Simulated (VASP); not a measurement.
# CaInH (Pmmm) in VASP: relaxation of cell and atoms with PBE

Aim: the relaxation of cell and atoms of CaInH with PBE.

Everything below comes from runs of VASP 6.6.1. Logs are shortened: lines on timing, memory, paths and dates and some standing lists are left out, and cuts for length are marked.

### Step 1. The cell of the first run

It takes space group Pmmm (No. 47, orthorhombic). Conventional cell: a = 3.694 Å, b = 3.730 Å, c = 3.844 Å, α = 90.00°, β = 90.00°, γ = 90.00°. Ca (site symmetry mmm) has 4 In at 2.62 Å and 8 H at 3.25 Å within 3.5 Å. In (site symmetry mmm) has 2 H at 1.92 Å within 2.5 Å. Within 2.5 Å of H (site symmetry mmm) lie 2 In at 1.92 Å.

The cell was generated, and may not be a known phase.

### Step 2. Relaxation of cell and atoms, PBE

File INCAR:

```
SYSTEM = CaInH
  PREC = Accurate
  ENCUT = 500
  EDIFF = 1E-7
  ISMEAR = 0
  SIGMA = 0.1
  LREAL = .False.
  LASPH = .True.
  NELM = 120
  ALGO = Normal
  ISIF = 3
  LWAVE = .False.
  LCHARG = .False.
  GGA = PE
  IBRION = 2
  NSW = 90
  EDIFFG = -0.04
  GGA_COMPAT = .False.
  NELMIN = 4
```

File KPOINTS:

```
Automatic mesh
0
Gamma
  6 6 4
  0 0 0
```

File POSCAR:

```
CaInH
1.0
    3.6940223400      0.0000000000      0.0000000000
    0.0000000000      3.7295247200      0.0000000000
    0.0000000000      0.0000000000      3.8444629400
Ca In H
1 1 1
Direct
    0.0000000000      0.0000000000      0.0000000000
    0.5000000000      0.5000000000      0.0000000000
    0.5000000000      0.5000000000      0.5000000000
```

Potentials or basis: VASP PAW PBE potentials, release 64 (Ca_sv, In_d, H).

On the command line:

```console
$ cat potpaw_PBE.64/Ca_sv/POTCAR potpaw_PBE.64/In_d/POTCAR potpaw_PBE.64/H/POTCAR > POTCAR
$ mpirun -np 1 vasp_std > vasp.out
```

OUTCAR:

```text
SYSTEM = CaInH
   PREC = Accurate
   ENCUT = 500
   EDIFF = 1E-7
   ISMEAR = 0
   LREAL = .False.
   LASPH = .True.
   NELM = 120
   ISIF = 3
   GGA = PE
   IBRION = 2
   NSW = 90
   EDIFFG = -0.04
   NELMIN = 4

 ion  position               nearest neighbor table
   1  0.000  0.000  0.000-   2 2.62   2 2.62   2 2.62   2 2.62
   2  0.500  0.500  0.000-   3 1.92   3 1.92   1 2.62   1 2.62   1 2.62   1 2.62
   3  0.500  0.500  0.500-   2 1.92   2 1.92

  LATTYP: Found a simple orthorhombic cell.
 ALAT       =     3.6940223400
 B/A-ratio  =     1.0096107648
 C/A-ratio  =     1.0407254169

  Lattice vectors:

 A1 = (   3.6940223400,   0.0000000000,   0.0000000000)
 A2 = (   0.0000000000,   3.7295247200,   0.0000000000)
 A3 = (   0.0000000000,   0.0000000000,   3.8444629400)

Analysis of symmetry for initial positions (statically):
=====================================================================
 Subroutine PRICEL returns:
 Original cell was already a primitive cell.

 Routine SETGRP: Setting up the symmetry group for a
 simple orthorhombic supercell.

 Subroutine GETGRP returns: Found  8 space group operations
 (whereof  8 operations were pure point group operations)
 out of a pool of  8 trial point group operations.

The static configuration has the point symmetry D_2h.

Analysis of symmetry for dynamics (positions and initial velocities):
=====================================================================
 Subroutine PRICEL returns:
 Original cell was already a primitive cell.

 Routine SETGRP: Setting up the symmetry group for a
 simple orthorhombic supercell.

 Subroutine GETGRP returns: Found  8 space group operations
 (whereof  8 operations were pure point group operations)
 out of a pool of  8 trial point group operations.

The dynamic configuration has the point symmetry D_2h.

 Subroutine INISYM returns: Found  8 space group operations
 (whereof  8 operations are pure point group operations),
 and found     1 'primitive' translations

----------------------------------------------------------------------------------------

                                     Primitive cell

  volume of cell :      52.9650

  direct lattice vectors                    reciprocal lattice vectors
     3.694022340  0.000000000  0.000000000     0.270707621  0.000000000  0.000000000
     0.000000000  3.729524720  0.000000000     0.000000000  0.268130680  0.000000000
     0.000000000  0.000000000  3.844462940     0.000000000  0.000000000  0.260114356

  length of vectors
     3.694022340  3.729524720  3.844462940     0.270707621  0.268130680  0.260114356

  position of ions in fractional coordinates (direct lattice)
     0.000000000  0.000000000  0.000000000
     0.500000000  0.500000000  0.000000000
     0.500000000  0.500000000  0.500000000

  ion indices of the primitive-cell ions
   primitive index   ion index
                 1           1
                 2           2
                 3           3

----------------------------------------------------------------------------------------

 KPOINTS: Automatic mesh

Automatic generation of k-mesh.
 Grid dimensions read from file:
 generate k-points for:    6    6    4

 Generating k-lattice:

  Cartesian coordinates                     Fractional coordinates (reciprocal lattice)
     0.045117937  0.000000000  0.000000000     0.166666667  0.000000000  0.000000000
     0.000000000  0.044688447  0.000000000     0.000000000  0.166666667  0.000000000
     0.000000000  0.000000000  0.065028589     0.000000000  0.000000000  0.250000000

  Length of vectors
     0.045117937  0.044688447  0.065028589

  Shift w.r.t. Gamma in fractional coordinates (k-lattice)
     0.000000000  0.000000000  0.000000000

 Subroutine IBZKPT returns following result:
 ===========================================

 Found     48 irreducible k-points:

 Following reciprocal coordinates:
            Coordinates               Weight
  0.000000  0.000000  0.000000      1.000000
  0.166667  0.000000  0.000000      2.000000
  0.333333  0.000000  0.000000      2.000000
  0.500000  0.000000  0.000000      1.000000
  0.000000  0.166667  0.000000      2.000000
  0.166667  0.166667  0.000000      4.000000
[... 16 lines left out ...]
  0.333333  0.166667  0.250000      8.000000
  0.500000  0.166667  0.250000      4.000000
 [... further k-points ...]
   k-points           NKPTS =     48   k-points in BZ     NKDIM =     48   number of bands    NBANDS=     16
   number of dos      NEDOS =    301   number of ions     NIONS =      3
   total plane-waves  NPLWV =  21952
   dimension x,y,z NGX =    28 NGY =   28 NGZ =   28
   dimension x,y,z NGXF=    56 NGYF=   56 NGZF=   56
   ions per type =               1   1   1
   NGX,Y,Z   is equivalent  to a cutoff of  12.60, 12.48, 12.11 a.u.
   NGXF,Y,Z  is equivalent  to a cutoff of  25.20, 24.96, 24.22 a.u.
 SYSTEM =  CaInH
   PREC   = accura    normal or accurate (medium, high low for compatibility)
   ISTART =      0    job   : 0-new  1-cont  2-samecut
   ICHARG =      2    charge: 1-file 2-atom 10-const
   ISPIN  =      1    spin polarized calculation?
   LNONCOLLINEAR =      F non collinear calculations
   LSORBIT =      F    spin-orbit coupling
   LASPH  =      T    aspherical Exc in radial PAW
   ENCUT  =  500.0 eV  36.75 Ry    6.06 a.u.   6.74  6.80  7.01*2*pi/ulx,y,z
   NELM   =    120;   NELMIN=  4; NELMDL= -5     # of ELM steps
   EDIFF  = 0.1E-06   stopping-criterion for ELM
   LREAL  =      F    real-space projection
   EDIFFG = -.4E-01   stopping-criterion for IOM
   NSW    =     90    number of steps for IOM
   IBRION =      2    ionic relax: 0-MD 1-quasi-New 2-CG
   NFREE  =      1    steps in history (QN), initial steepest desc. (CG)
   ISIF   =      3    stress and relaxation
   ISYM   =      2    0-nonsym 1-usesym 2-fastsym
   POTIM  = 0.5000    time-step for ionic-motion
   TEBEG  =    0.0;   TEEND  =   0.0 temperature during run
   PSTRESS=    0.0 pullay stress
   NELECT =      24.0000    total number of electrons
   NUPDOWN=      -1.0000    fix difference up-down
   EMIN   =  10.00;   EMAX   =-10.00  energy-range for DOS
   EFERMI =   0.00;   METHOD = LEGACY
   ISMEAR =     0;   SIGMA  =   0.10  broadening in eV -4-tet -1-fermi 0-gaus
   EFERMI_NEDOS =   21; number of points for ismear=-14 and -15
   IALGO  =     38    algorithm
   IMIX   =      4    mixing-type and parameters
     AMIX     =   0.40;   BMIX     =  1.00
     AMIX_MAG =   1.60;   BMIX_MAG =  1.00
  volume/ion in A,a.u.               =      17.65       119.14
  Fermi-wavevector in a.u.,A,eV,Ry     =   1.257426  2.376190 21.512437  1.581120
  Thomas-Fermi vector in A             =   2.391085
   LORBIT       =      0    0 simple, 1 ext, 2 COOP (PROOUT), +10 PAW based schemes
   GGA     = PE    functional components
   LHFCALC =     F    Hartree Fock is set to
   AEXX    =    0.0000 exact exchange contribution
   IVDW    =     0    specifies the selected vdW correction
   LEPSILON=     F    determine dielectric tensor
   LRPA    =     F    only Hartree local field effects (RPA)
 conjugate gradient relaxation of ions
 non-spin polarized calculation
 Gauss-broadening in eV      SIGMA  =   0.10
  energy-cutoff  :      500.00
  volume of cell :       52.96
 maximum number of plane-waves:      1368
 NGX is ok and might be reduce to    28

--------------------------------------- Ionic step        1  -------------------------------------------

 number of electron      23.9999998 magnetization

 Free energy of the ion-electron system (eV)
  ---------------------------------------------------
  ext. energy  EPLUGINS =         0.00000000
  ---------------------------------------------------
  free energy    TOTEN  =        -4.46352100 eV

  energy without entropy =       -4.44701973  energy(sigma->0) =       -4.45527037

 E-fermi :   6.3083     XC(G=0):  -9.7631

 val. band max:        6.3076400804   @ k =   0.1667   0.0000   0.2500
 cond. band min:       6.3122800469   @ k =   0.1667   0.0000   0.0000
 fundamental gap:      0.0046399665
 Fermi energy:         6.3083047138

 k-point     1 :       0.0000    0.0000    0.0000
  band No.  band energies     occupation
      1     -34.9472      2.00000
      2     -16.1004      2.00000
      3     -16.0461      2.00000
      4     -16.0273      2.00000
      5      -9.1570      2.00000
      6      -9.1159      2.00000
[... 433 lines left out ...]
      3     -16.1527      2.00000
      4     -16.1337      2.00000
      5      -8.9224      2.00000
      6      -8.8759      2.00000
[... 8 lines left out ...]
     15       8.5712      0.00000
     16       9.2574      0.00000

 [... further k-points ...]

------------------------ aborting loop because EDIFF is reached ----------------------------------------

  FORCE on cell =-STRESS in cart. coord.  units (eV):
  Direction    XX          YY          ZZ          XY          YZ          ZX
  --------------------------------------------------------------------------------------
  -------------------------------------------------------------------------------------
  Total       14.3074963     14.9320433      2.0969167     -0.0000000      0.0000000      0.0000000
  in kB      432.7982932    451.6906870     63.4312228     -0.0000000      0.0000000      0.0000000
  external PRESSURE =     315.9734010 kB  Pullay stress =       0.0000000 kB
[... 92 lines left out ...]
  FREE ENERGIE OF THE ION-ELECTRON SYSTEM (eV)
  ---------------------------------------------------
  free  energy   TOTEN  =        -6.9915231105 eV

  energy  without entropy=       -6.9835451941  energy(sigma->0) =       -6.98753415

[... ionic steps 4 to 19 ...]

--------------------------------------- Ionic step       20  -------------------------------------------

 number of electron      23.9999975 magnetization

------------------------ aborting loop because EDIFF is reached ----------------------------------------
[... 69 lines left out ...]
--------------------------------------- Ionic step       22  -------------------------------------------

 number of electron      23.9999977 magnetization

 Free energy of the ion-electron system (eV)
  ---------------------------------------------------
  ext. energy  EPLUGINS =         0.00000000
  ---------------------------------------------------
  free energy    TOTEN  =        -7.11610543 eV

  energy without entropy =       -7.11094378  energy(sigma->0) =       -7.11352461

 E-fermi :   2.9172     XC(G=0):  -8.1472

 val. band max:        2.8964919445   @ k =   0.1667   0.0000   0.0000
 cond. band min:       2.9705794448   @ k =   0.3333   0.0000   0.2500
 fundamental gap:      0.0740875004
 Fermi energy:         2.9172288660

 k-point     1 :       0.0000    0.0000    0.0000
  band No.  band energies     occupation
      1     -39.1679      2.00000
      2     -20.2823      2.00000
      3     -20.1081      2.00000
      4     -20.0504      2.00000
      5     -11.3013      2.00000
      6     -11.1765      2.00000
[... 433 lines left out ...]
      3     -20.1312      2.00000
      4     -20.1000      2.00000
      5     -11.1918      2.00000
      6     -11.1902      2.00000
[... 8 lines left out ...]
     15       4.5661      0.00000
     16       5.3505      0.00000

 [... further k-points ...]

------------------------ aborting loop because EDIFF is reached ----------------------------------------

  FORCE on cell =-STRESS in cart. coord.  units (eV):
  Direction    XX          YY          ZZ          XY          YZ          ZX
  --------------------------------------------------------------------------------------
  -------------------------------------------------------------------------------------
  Total        0.0075610      0.1026569     -0.0125571      0.0000000      0.0000000      0.0000000
  in kB        0.1497839      2.0336299     -0.2487559      0.0000000      0.0000000      0.0000000
  external PRESSURE =       0.6448860 kB  Pullay stress =       0.0000000 kB
[... 18 lines left out ...]
  FREE ENERGIE OF THE ION-ELECTRON SYSTEM (eV)
  ---------------------------------------------------
  free  energy   TOTEN  =        -7.1161054329 eV

  energy  without entropy=       -7.1109437828  energy(sigma->0) =       -7.11352461

 reached required accuracy - stopping structural energy minimisation
```

Run time: 11 min. Hardware: 1 thread of Intel Xeon (Emerald Rapids), shared host; peak memory 0.19 GiB.

Results:

| Property | Result |
| --- | --- |
| Free energy | -7.1161 eV |
| Relaxed volume | 26.96 Å³/atom |
| Relaxed cell | a = 3.881 Å, b = 5.152 Å, c = 4.045 Å, α = 90.00°, β = 90.00°, γ = 90.00° |
| Space group after relaxing (to 0.1 Å) | Pmmm (No. 47) |
| Energy gained by relaxing | 884.2 meV/atom |
| Ionic steps | 22 |
| Pressure after relaxing | 0.1 GPa |
| Band gap on the k mesh | zero (bands 12 and 13 overlap by 1.74 eV) |

Step by step:
```
step  energy change (eV)  largest force (eV/Å)  pressure (GPa)  volume (Å³)
   1              0.0000                0.0000           31.60        52.96
   2             -2.5272                0.0000            0.13        83.52
   3             -2.5280                0.0000            0.72        81.58
   4             -2.5287                0.0000            0.48        82.34
   5             -2.5369                0.0000            0.05        83.40
   6             -2.5376                0.0000           -0.10        83.83
   7             -2.5389                0.0000           -0.08        83.70
   8             -2.5447                0.0000           -0.02        83.30
   9             -2.5624                0.0000            0.14        82.46
  10             -2.6046                0.0000            0.58        80.58
  11             -2.5885                0.0000            1.82        76.08
  12             -2.6243                0.0000            1.12        78.34
  13             -2.6246                0.0000            1.12        78.32
  14             -2.6252                0.0000            1.11        78.29
  15             -2.6260                0.0000            1.11        78.21
  16             -2.6260                0.0000            1.09        78.05
  17             -2.6263                0.0000            1.09        78.11
  18             -2.6274                0.0000            1.07        78.17
  19             -2.6305                0.0000            1.00        78.35
  20             -2.6361                0.0000            0.85        78.71
  21             -2.6449                0.0000            0.57        79.43
  22             -2.6526                0.0000            0.06        80.88
```

Final structure:
```yaml
crystal:
  lattice:
    - [3.88106, 0.00000, 0.00000]
    - [0.00000, 5.15207, 0.00000]
    - [0.00000, 0.00000, 4.04477]
  atoms:
    - { symbol: Ca, position: [0.00000, 0.00000, 0.00000] }
    - { symbol: In, position: [0.50000, 0.50000, 0.00000] }
    - { symbol: H, position: [0.50000, 0.50000, 0.50000] }
```

Caveat: the k points lie up to 0.39 Å⁻¹ apart in the final cell, too coarse for converged energies and pressures of a metal; the volume moved by over 15 % at a fixed basis, so the end points are rough; spin-orbit coupling is left out, which moves the levels of the heavy elements.

The gap in the log of VASP goes by the Fermi energy; the results here count the filled bands.